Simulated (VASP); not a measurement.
# RbTlS (P3m1) in VASP: single point with PBE

Aim: the single point of RbTlS with PBE.

Everything below comes from runs of VASP 6.6.1. Logs are shortened: lines on timing, memory, paths and dates and some standing lists are left out, and cuts for length are marked.

### 1 The cell of the first run

It takes space group P3m1 (No. 156, trigonal). The conventional cell has a = 4.451 Å, b = 4.451 Å, c = 6.359 Å, α = 90.00°, β = 90.00°, γ = 120.00°. Rb (site symmetry 3m) has 3 S at 3.22 Å and 6 Tl at 3.97 to 4.21 Å and 6 Rb at 4.45 Å within 4.5 Å. Tl (site symmetry 3m) has 3 S at 2.93 Å and 3 Rb at 3.97 Å within 4.0 Å. Within 3.9 Å of S (site symmetry 3m) lie 3 Tl at 2.93 Å and 3 Rb at 3.22 Å.

The cell was built from a structure type or drawn by symmetry, and may not be a known phase.

### 2 Single point, PBE

Input file INCAR:

```
SYSTEM = RbTlS
  PREC = Accurate
  ENCUT = 500
  EDIFF = 1E-6
  ISMEAR = 0
  SIGMA = 0.15
  LREAL = .False.
  LASPH = .True.
  NELM = 120
  ALGO = Normal
  ISIF = 2
  LWAVE = .False.
  LCHARG = .True.
  GGA = PE
  LELF = .True.
  LVHAR = .True.
  NBANDS = 21
  GGA_COMPAT = .False.
```

Input file KPOINTS:

```
regular mesh
0
Gamma
  4 4 3
  0 0 0
```

Input file POSCAR:

```
RbTlS
1.0
    4.4511554986      0.0000000000      0.0000000000
   -2.2255777493      3.8548137380      0.0000000000
    0.0000000000      0.0000000000      6.3590969623
Rb Tl S
1 1 1
Direct
    0.6666666667      0.3333333333      0.3901495105
    0.3333333333      0.6666666667     -0.0849612551
    0.0000000000      0.0000000000      0.6948117346
```

Potentials or basis: VASP PAW PBE potentials, release 64 (Rb_sv, Tl_d, S).

The run is started by

```
$ cat potpaw_PBE.64/Rb_sv/POTCAR potpaw_PBE.64/Tl_d/POTCAR potpaw_PBE.64/S/POTCAR > POTCAR
$ mpirun -np 1 vasp_std > vasp.out
```

OUTCAR:

```text
SYSTEM = RbTlS
   PREC = Accurate
   ENCUT = 500
   EDIFF = 1E-6
   ISMEAR = 0
   LREAL = .False.
   LASPH = .True.
   NELM = 120
   ISIF = 2
   GGA = PE

 ion  position               nearest neighbor table
   1  0.667  0.333  0.390-   3 3.22   3 3.22   3 3.22   2 3.97   2 3.97   2 3.97   2 4.21   2 4.21
                             2 4.21
   2  0.333  0.667  0.915-   3 2.93   3 2.93   3 2.93   1 3.97   1 3.97   1 3.97   1 4.21   1 4.21
                             1 4.21
   3  0.000  0.000  0.695-   2 2.93   2 2.93   2 2.93   1 3.22   1 3.22   1 3.22

  LATTYP: Found a hexagonal cell.
 ALAT       =     4.4511554986
 C/A-ratio  =     1.4286395890

  Lattice vectors:

 A1 = (   4.4511554986,   0.0000000000,   0.0000000000)
 A2 = (  -2.2255777493,   3.8548137380,   0.0000000000)
 A3 = (   0.0000000000,   0.0000000000,   6.3590969623)

Analysis of symmetry for initial positions (statically):
=====================================================================
 Subroutine PRICEL returns:
 Original cell was already a primitive cell.

 Routine SETGRP: Setting up the symmetry group for a
 hexagonal supercell.

 Subroutine GETGRP returns: Found  6 space group operations
 (whereof  6 operations were pure point group operations)
 out of a pool of 24 trial point group operations.

The static configuration has the point symmetry C_3v.

Analysis of symmetry for dynamics (positions and initial velocities):
=====================================================================
 Subroutine PRICEL returns:
 Original cell was already a primitive cell.

 Routine SETGRP: Setting up the symmetry group for a
 hexagonal supercell.

 Subroutine GETGRP returns: Found  6 space group operations
 (whereof  6 operations were pure point group operations)
 out of a pool of 24 trial point group operations.

The dynamic configuration has the point symmetry C_3v.

 Subroutine INISYM returns: Found  6 space group operations
 (whereof  6 operations are pure point group operations),
 and found     1 'primitive' translations

----------------------------------------------------------------------------------------

                                     Primitive cell

  volume of cell :     109.1118

[... 68 lines left out ...]
   ISPIN  =      1    spin polarized calculation?
   LNONCOLLINEAR =      F non collinear calculations
   LSORBIT =      F    spin-orbit coupling
   LASPH  =      T    aspherical Exc in radial PAW
   ENCUT  =  500.0 eV  36.75 Ry    6.06 a.u.   8.12  8.12 11.59*2*pi/ulx,y,z
   NELM   =    120;   NELMIN=  2; NELMDL= -5     # of ELM steps
   EDIFF  = 0.1E-05   stopping-criterion for ELM
   LREAL  =      F    real-space projection
   EDIFFG = 0.1E-04   stopping-criterion for IOM
   NSW    =      0    number of steps for IOM
   IBRION =     -1    ionic relax: 0-MD 1-quasi-New 2-CG
   NFREE  =      0    steps in history (QN), initial steepest desc. (CG)
   ISIF   =      2    stress and relaxation
   ISYM   =      2    0-nonsym 1-usesym 2-fastsym
   POTIM  = 0.5000    time-step for ionic-motion
   TEBEG  =    0.0;   TEEND  =   0.0 temperature during run
   PSTRESS=    0.0 pullay stress
   NELECT =      28.0000    total number of electrons
   NUPDOWN=      -1.0000    fix difference up-down
   EMIN   =  10.00;   EMAX   =-10.00  energy-range for DOS
   EFERMI =   0.00;   METHOD = LEGACY
   ISMEAR =     0;   SIGMA  =   0.15  broadening in eV -4-tet -1-fermi 0-gaus
   EFERMI_NEDOS =   21; number of points for ismear=-14 and -15
   IALGO  =     38    algorithm
   IMIX   =      4    mixing-type and parameters
     AMIX     =   0.40;   BMIX     =  1.00
     AMIX_MAG =   1.60;   BMIX_MAG =  1.00
  volume/ion in A,a.u.               =      36.37       245.44
  Fermi-wavevector in a.u.,A,eV,Ry     =   1.040328  1.965935 14.725346  1.082282
  Thomas-Fermi vector in A             =   2.174899
   LORBIT       =      0    0 simple, 1 ext, 2 COOP (PROOUT), +10 PAW based schemes
   GGA     = PE    functional components
   LHFCALC =     F    Hartree Fock is set to
   AEXX    =    0.0000 exact exchange contribution
   IVDW    =     0    specifies the selected vdW correction
   LEPSILON=     F    determine dielectric tensor
   LRPA    =     F    only Hartree local field effects (RPA)
 non-spin polarized calculation
 Gauss-broadening in eV      SIGMA  =   0.15
  energy-cutoff  :      500.00
  volume of cell :      109.11
 maximum number of plane-waves:      2789
   NGX = 17   NGY = 17   NGZ = 23

 number of electron      28.0000000 magnetization

 Free energy of the ion-electron system (eV)
  ---------------------------------------------------
  ext. energy  EPLUGINS =         0.00000000
  ---------------------------------------------------
  free energy    TOTEN  =        -9.37736483 eV

  energy without entropy =       -9.37736483  energy(sigma->0) =       -9.37736483

 E-fermi :   2.1911     XC(G=0):  -7.8690

 val. band max:        1.4613224207   @ k =   0.2500   0.0000   0.3333
 cond. band min:       3.2425191457   @ k =   0.0000   0.0000   0.3333
 fundamental gap:      1.7811967250
 Fermi energy:         2.1910627911

 k-point     1 :       0.0000    0.0000    0.0000
  band No.  band energies     occupation
      1     -24.9732      2.00000
      2      -9.8749      2.00000
      3      -9.0150      2.00000
      4      -9.0150      2.00000
      5      -8.8560      2.00000
      6      -8.7279      2.00000
[... 205 lines left out ...]
     20       8.6829      0.00000
     21       9.4922      0.00000

------------------------ aborting loop because EDIFF is reached ----------------------------------------

  FORCE on cell =-STRESS in cart. coord.  units (eV):
  Direction    XX          YY          ZZ          XY          YZ          ZX
  --------------------------------------------------------------------------------------
  -------------------------------------------------------------------------------------
  Total        0.0012041      0.0012041     -0.0240071      0.0000000     -0.0000000      0.0000000
  in kB        0.0176804      0.0176804     -0.3525155      0.0000000     -0.0000000      0.0000000
  external PRESSURE =      -0.1057182 kB  Pullay stress =       0.0000000 kB

 VOLUME and BASIS-vectors are now :
 -----------------------------------------------------------------------------
  energy-cutoff  :      500.00
  volume of cell :      109.11
      direct lattice vectors                 reciprocal lattice vectors
     4.451155499  0.000000000  0.000000000     0.224660765  0.129707953  0.000000000
    -2.225577749  3.854813738  0.000000000     0.000000000  0.259415906  0.000000000
     0.000000000  0.000000000  6.359096962     0.000000000  0.000000000  0.157255033

 POSITION                                       TOTAL-FORCE (eV/Angst)
 -----------------------------------------------------------------------------------
      2.22558      1.28494      2.48100        -0.000000      0.000000     -0.000860
     -0.00000      2.56988      5.81882         0.000000      0.000000      0.002341
      0.00000      0.00000      4.41838        -0.000000     -0.000000     -0.001480
 -----------------------------------------------------------------------------------
    total drift:                                0.000000     -0.000000      0.000966

  FREE ENERGIE OF THE ION-ELECTRON SYSTEM (eV)
  ---------------------------------------------------
  free  energy   TOTEN  =        -9.3773648331 eV

  energy  without entropy=       -9.3773648331  energy(sigma->0) =       -9.37736483
```

OSZICAR:

```text
N       E                     dE             d eps       ncg     rms          rms(c)
DAV:   1     0.153887065769E+03    0.15389E+03   -0.12949E+04   378   0.113E+03
DAV:   2    -0.559187682983E+00   -0.15445E+03   -0.14980E+03   439   0.244E+02
DAV:   3    -0.103220886970E+02   -0.97629E+01   -0.97178E+01   578   0.529E+01
DAV:   4    -0.104962449836E+02   -0.17416E+00   -0.17395E+00   523   0.661E+00
DAV:   5    -0.104994917380E+02   -0.32468E-02   -0.32467E-02   517   0.784E-01    0.550E+00
DAV:   6    -0.937519953658E+01    0.11243E+01   -0.35563E+00   423   0.728E+00    0.385E+00
DAV:   7    -0.937220916834E+01    0.29904E-02   -0.46089E-01   463   0.268E+00    0.231E+00
DAV:   8    -0.937918239171E+01   -0.69732E-02   -0.93328E-02   441   0.204E+00    0.362E-01
DAV:   9    -0.937550951352E+01    0.36729E-02   -0.35961E-02   464   0.942E-01    0.270E-01
DAV:  10    -0.937636592114E+01   -0.85641E-03   -0.30286E-03   446   0.263E-01    0.993E-02
DAV:  11    -0.937729558635E+01   -0.92967E-03   -0.16934E-03   408   0.218E-01    0.924E-02
DAV:  12    -0.937734402659E+01   -0.48440E-04   -0.10917E-04   525   0.504E-02    0.508E-02
DAV:  13    -0.937736508853E+01   -0.21062E-04   -0.61184E-05   423   0.415E-02    0.771E-03
DAV:  14    -0.937736403431E+01    0.10542E-05   -0.72660E-06   386   0.167E-02    0.248E-03
DAV:  15    -0.937736483311E+01   -0.79880E-06   -0.16863E-06   351   0.694E-03
   1 F= -.93773648E+01 E0= -.93773648E+01  d E =-.556824E-12
```

stdout:

```text
POSCAR found type information on POSCAR RbTlS
 POSCAR found :  3 types and       3 ions
 scaLAPACK will be used
 LDA part: xc-table for (Slater+PW92), standard interpolation
 POSCAR, INCAR and KPOINTS ok, starting setup
 FFT: planning ... GRIDC
 FFT: planning ... GRID_SOFT
 FFT: planning ... GRID
 WAVECAR not read
 entering main loop
```

Run time: 14 s. Hardware: 1 thread of Intel Xeon 6975P-C (Granite Rapids), shared host; peak memory 0.22 GiB.

What came out:

| Property | Result |
| --- | --- |
| Free energy | -9.3774 eV |
| Pressure | 0.0 GPa |
| Band gap on the k mesh | 1.78 eV (least direct gap 2.06 eV) |

Forces on the atoms (eV/Å):
```
Rb   0.000  0.000 -0.001
Tl   0.000  0.000  0.002
S    0.000  0.000 -0.001
```

Levels at points of the mesh, in eV from the valence-band top:
| k point | band 11 | band 12 | band 13 | band 14 | band 15 | band 16 | band 17 | band 18 |
| --- | --- | --- | --- | --- | --- | --- | --- | --- |
| (0.00, 0.00, 0.00) | -4.52 | -0.67 | -0.60 | -0.60 | 2.35 | 4.67 | 5.07 | 5.07 |
| (0.50, 0.00, 0.00) | -4.94 | -1.58 | -1.03 | -0.27 | 2.38 | 3.57 | 4.11 | 4.80 |

Caveat: spin-orbit coupling is left out, which moves the levels of the heavy elements; an odd mesh through Γ misses points on the zone boundary, where band edges can lie.
